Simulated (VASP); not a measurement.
# SnTeS4 (Cmmm) in VASP: a series of runs, part 2 of 2

VASP 6.6.1. Earlier steps stand in the parts before.

## Step 3: Single point, PBE

This run uses another cell than the first one, of 27.14 Å³/atom.

File INCAR:

```
SYSTEM = SnTeS4
PREC     = Accurate       ! precision mode
ENCUT    = 500            ! plane-wave cutoff, eV
EDIFF    = 1E-6           ! SCF threshold, eV
ISMEAR   = 0              ! smearing method
SIGMA    = 0.15           ! smearing width, eV
LREAL    = .False.        ! projectors in reciprocal space
LASPH    = .True.         ! aspherical terms in the spheres
NELM     = 120            ! most SCF steps
ALGO     = Normal         ! electronic algorithm
ISIF     = 2              ! what is computed and relaxed
LWAVE    = .False.        ! write WAVECAR
LCHARG   = .True.         ! write CHGCAR
GGA      = PE             ! functional
LELF     = .True.         ! ELF
LVHAR    = .True.       
NBANDS   = 31             ! bands
GGA_COMPAT= .False.
```

File KPOINTS:

```
Automatic mesh
0
Gamma
  3 3 2
  0 0 0
```

File POSCAR:

```
SnTeS4
1.0
    2.7473205246     -5.1702749404      0.0000000000
    2.7473205246      5.1702749404      0.0000000000
    0.0000000000      0.0000000000      5.7321484639
Sn Te S
1 1 4
Direct
    0.0000000000      0.0000000000      0.0000000000
    0.5000000000      0.5000000000      0.5000000000
    0.6005406486      0.3994593514      0.0000000000
    0.1017305823      0.8982694177      0.5000000000
    0.8982694177      0.1017305823      0.5000000000
    0.3994593514      0.6005406486      0.0000000000
```

Potentials or basis: VASP PAW PBE potentials, release 64 (Sn_d, Te, S).

Launch:

```
cat potpaw_PBE.64/Sn_d/POTCAR potpaw_PBE.64/Te/POTCAR potpaw_PBE.64/S/POTCAR > POTCAR
mpirun -np 1 vasp_std > vasp.out
```

OUTCAR:

```text
SYSTEM = SnTeS4
   PREC = Accurate
   ENCUT = 500
   EDIFF = 1E-6
   ISMEAR = 0
   LREAL = .False.
   LASPH = .True.
   NELM = 120
   ISIF = 2
   GGA = PE

 ion  position               nearest neighbor table
   1  0.000  0.000  0.000-   3 2.94   6 2.94   3 2.94   6 2.94   4 3.05   5 3.05   4 3.05   5 3.05

   2  0.500  0.500  0.500-   4 2.94   5 2.94   4 2.94   5 2.94   3 3.05   6 3.05   3 3.05   6 3.05

   3  0.601  0.399  0.000-   6 2.08   1 2.94   1 2.94   2 3.05   2 3.05
   4  0.102  0.898  0.500-   5 2.10   2 2.94   2 2.94   1 3.05   1 3.05
   5  0.898  0.102  0.500-   4 2.10   2 2.94   2 2.94   1 3.05   1 3.05
   6  0.399  0.601  0.000-   3 2.08   1 2.94   1 2.94   2 3.05   2 3.05

  LATTYP: Found a base centered orthorhombic cell.
 ALAT       =     5.4946410492
 B/A-ratio  =     1.8819336492
 C/A-ratio  =     1.0432252831

  Lattice vectors:

 A1 = (   2.7473205246,  -5.1702749404,   0.0000000000)
 A2 = (   2.7473205246,   5.1702749404,   0.0000000000)
 A3 = (   0.0000000000,   0.0000000000,   5.7321484639)

Analysis of symmetry for initial positions (statically):
[... 169 lines left out ...]
 fundamental gap:      0.1933997536
 Fermi energy:         4.3474538955

 k-point     1 :       0.0000    0.0000    0.0000
  band No.  band energies     occupation
      1     -17.4247      2.00000
      2     -17.3885      2.00000
      3     -17.3856      2.00000
      4     -17.3632      2.00000
      5     -17.3394      2.00000
      6     -11.3689      2.00000
[... 261 lines left out ...]
     30      10.7013      0.00000
     31      10.7302      0.00000

------------------------ aborting loop because EDIFF is reached ----------------------------------------

  FORCE on cell =-STRESS in cart. coord.  units (eV):
  Direction    XX          YY          ZZ          XY          YZ          ZX
  --------------------------------------------------------------------------------------
  -------------------------------------------------------------------------------------
  Total       -0.1280092     -0.2353546     -0.0772887     -0.0000000      0.0000000      0.0000000
  in kB       -1.2594509     -2.3155968     -0.7604242     -0.0000000      0.0000000      0.0000000
  external PRESSURE =      -1.4451573 kB  Pullay stress =       0.0000000 kB

 VOLUME and BASIS-vectors are now :
 -----------------------------------------------------------------------------
  energy-cutoff  :      500.00
  volume of cell :      162.84
      direct lattice vectors                 reciprocal lattice vectors
     2.747320525 -5.170274940  0.000000000     0.181995510 -0.096706656  0.000000000
     2.747320525  5.170274940  0.000000000     0.181995510  0.096706656  0.000000000
     0.000000000  0.000000000  5.732148464     0.000000000  0.000000000  0.174454658

 POSITION                                       TOTAL-FORCE (eV/Angst)
 -----------------------------------------------------------------------------------
      0.00000      0.00000      0.00000        -0.000000     -0.000000      0.000000
      2.74732      0.00000      2.86607         0.000000     -0.000000      0.000000
      2.74732     -1.03965      0.00000         0.000000      0.075611      0.000000
      2.74732      4.11832      2.86607         0.000000      0.077557     -0.000000
      2.74732     -4.11832      2.86607         0.000000     -0.077557      0.000000
      2.74732      1.03965      0.00000         0.000000     -0.075611      0.000000
 -----------------------------------------------------------------------------------
    total drift:                                0.000000     -0.000000      0.000000

  FREE ENERGIE OF THE ION-ELECTRON SYSTEM (eV)
  ---------------------------------------------------
  free  energy   TOTEN  =       -22.3280568210 eV

  energy  without entropy=      -22.2994689273  energy(sigma->0) =      -22.31376287
```

It took 50 s on 1 thread of Intel Xeon (Emerald Rapids), shared host; peak memory 0.31 GiB.

What came out:

- Free energy: -22.3281 eV
- Pressure: -0.1 GPa
- Largest force: 0.078 eV/Å
- Band gap on the k mesh: zero (bands 22 and 23 overlap by 0.30 eV)

Forces in eV/Å, atoms in the order of the input:
```
Sn   0.000  0.000  0.000
Te   0.000  0.000  0.000
S    0.000  0.076  0.000
S    0.000  0.078  0.000
S    0.000 -0.078  0.000
S    0.000 -0.076  0.000
```

Stress tensor (GPa, compression positive):
```
-0.13  0.00  0.00
 0.00 -0.23  0.00
 0.00  0.00 -0.08
```

Levels at points of the mesh, in eV from the Fermi level:
```tsv
k point	band 19	band 20	band 21	band 22	band 23	band 24	band 25	band 26
(0.00, 0.00, 0.00)	-1.57	-1.47	-0.95	-0.70	0.70	2.01	2.75	3.06
(0.00, 0.00, 0.50)	-1.91	-1.77	-1.51	-0.66	0.83	1.57	2.09	2.59
```

Caveat: the k points lie up to 0.55 Å⁻¹ apart; semilocal functionals underestimate gaps, and a narrow one can read as zero; spin-orbit coupling is left out, which moves the levels of the heavy elements.

## Step 4: Single point, PBE

This run uses another cell than the first one, of 25.45 Å³/atom.

File INCAR:

```
SYSTEM = SnTeS4
PREC     = Accurate       ! precision mode
ENCUT    = 500            ! plane-wave cutoff, eV
EDIFF    = 1E-6           ! SCF threshold, eV
ISMEAR   = 0              ! smearing method
SIGMA    = 0.15           ! smearing width, eV
LREAL    = .FALSE.        ! projectors in reciprocal space
LASPH    = .TRUE.         ! aspherical terms in the spheres
NELM     = 120            ! most SCF steps
ALGO     = Normal         ! electronic algorithm
ISIF     = 2              ! what is computed and relaxed
LWAVE    = .FALSE.        ! write WAVECAR
LCHARG   = .FALSE.        ! write CHGCAR
GGA      = PE             ! functional
NBANDS   = 31             ! bands
GGA_COMPAT= .FALSE.
```

File KPOINTS:

```
Automatic mesh
0
G
  2 2 3
  0 0 0
```

File POSCAR:

```
SnTeS4
1.0
    4.4169432823     -4.3828516066      0.0000000000
    4.4169432823      4.3828516066      0.0000000000
    0.0000000000      0.0000000000      3.9446725121
Sn Te S
1 1 4
Direct
    0.0000000000      0.0000000000      0.0000000000
    0.5000000000      0.5000000000      0.5000000000
    0.2989850175      0.2989850175      0.0000000000
    0.7010149825      0.7010149825      0.0000000000
    0.1914695574      0.8085304426      0.5000000000
    0.8085304426      0.1914695574      0.5000000000
```

Launch:

```
cat potpaw_PBE.64/Sn_d/POTCAR potpaw_PBE.64/Te/POTCAR potpaw_PBE.64/S/POTCAR > POTCAR
mpirun -np 1 vasp_std > vasp.out
```

It took 52 s on 1 thread of Intel Xeon 8481C, shared host; peak memory 0.25 GiB.

The run converged. Its results:

```yaml
Free_energy: -22.9959 eV
Pressure: 0.0 GPa
Largest_force: 0.028 eV/Å
Band_gap_on_the_k_mesh: zero (bands 22 and 23 overlap by 0.21 eV)
```

Forces in eV/Å, atoms in the order of the input:
```
Sn   0.000  0.000  0.000
Te   0.000  0.000  0.000
S    0.025  0.000  0.000
S   -0.025  0.000  0.000
S    0.000  0.028  0.000
S    0.000 -0.028  0.000
```

Stress tensor (GPa, compression positive):
```
 0.09  0.00  0.00
 0.00  0.16  0.00
 0.00  0.00 -0.28
```

Levels at points of the mesh, in eV from the Fermi level:
| k point | band 19 | band 20 | band 21 | band 22 | band 23 | band 24 | band 25 | band 26 |
| --- | --- | --- | --- | --- | --- | --- | --- | --- |
| (0.00, 0.00, 0.00) | -1.23 | -0.73 | -0.48 | 0.17 | 0.66 | 0.84 | 2.00 | 2.07 |
| (0.50, 0.00, 0.00) | -1.12 | -1.01 | -0.72 | -0.38 | -0.04 | 1.66 | 2.35 | 2.43 |
| (0.50, 0.50, 0.00) | -1.29 | -1.05 | -1.02 | -1.00 | 0.70 | 1.59 | 2.60 | 2.87 |

Caveat: the k points lie up to 0.53 Å⁻¹ apart; semilocal functionals underestimate gaps, and a narrow one can read as zero; spin-orbit coupling is left out, which moves the levels of the heavy elements.

## Step 5: Summary

| task | cell | k mesh | gap on the mesh (eV) | pressure (GPa) | largest force (eV/Å) |
| --- | --- | --- | --- | --- | --- |
| relaxation of cell and atoms | relaxed from a = 6.010, b = 6.010, c = 3.950 Å, 6 atoms, atomic positions A | 2 × 2 × 3 | none | -0.1 | 0.07 |
| single point | a = 5.855, b = 5.855, c = 5.732 Å, angles 90.0, 90.0, 124.0°, 6 atoms, atomic positions B | 3 × 3 × 2 | none | -0.1 | 0.08 |
| single point | a = 6.222, b = 6.222, c = 3.945 Å, angles 90.0, 90.0, 89.6°, 6 atoms, atomic positions C | 2 × 2 × 3 | none | 0.0 | 0.03 |

Alike in all rows: level PBE; potentials or basis VASP PAW PBE potentials, release 64 (Sn_d, Te, S); no spin polarisation; cutoff (eV) 500; smearing gaussian 0.15 eV.

Caveats: all runs use coarse meshes; semilocal functionals underestimate gaps, and a narrow one can read as zero; spin-orbit coupling is left out, which moves the levels of the heavy elements; the relaxation stopped at a loose force limit of 0.08 eV/Å, so its end isn't a converged minimum (at least some runs).

Total energies depend on the potentials used, so only differences within one code and one set of settings carry meaning.

The gap in the log of VASP goes by the Fermi energy; the results here count the filled bands.